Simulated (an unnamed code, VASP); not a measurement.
One calculation of EuNi3, two programs

```
Eu Ni
1.0
     3.81961    0.00000    0.00000
     0.00000    3.81961    0.00000
     0.00000    0.00000    3.81961
Eu Ni
1 3
Direct
  0.00000 0.00000 0.00000
  0.00000 0.50000 0.50000
  0.50000 0.50000 0.00000
  0.50000 0.00000 0.50000
```

Alike in both runs: task single point; functional PBEsol; k mesh 8 × 8 × 8; occupations gaussian, width 0.05 eV; collinear spin.

|  | VASP | unnamed code |
| --- | --- | --- |
| version | VASP 6.6.1 | unnamed code |
| potentials or method | VASP PAW PBE potentials, release 64 (Eu, Ni) | scalar-relativistic, plane waves, PAW |
| plane-wave cutoff (eV) | 520 | 420 |
| valence electrons in the cell | 47 | 71 |

VASP gave:

```
gap on the k mesh at the Fermi level (eV)                     : none
pressure (GPa)                                                : 0.2
net moment per atom (μB)                                      : 1.46
size of the moment on the site where the two differ most (μB) : 6.27
```

Problem. Which values does the unnamed code return?

Solution. gap on the k mesh at the Fermi level (eV): none; pressure (GPa): 0.0; net moment per atom (μB): 1.45; size of the moment on the site where the two differ most (μB): 6.29.

VASP's potentials were made for PBE, not for PBEsol. Site moments also hang on the region over which each program counts them. A gap of «none» marks a metal or a gap that the smearing closes. The functional is the same, so the differences come from potentials, cutoffs and numerics. VASP's potentials hold 47 valence electrons a cell and the unnamed code's 71, so a difference there can come from the potentials and not from the codes. The unnamed code's warnings: stability check not made.

Neither program's run includes spin-orbit coupling.
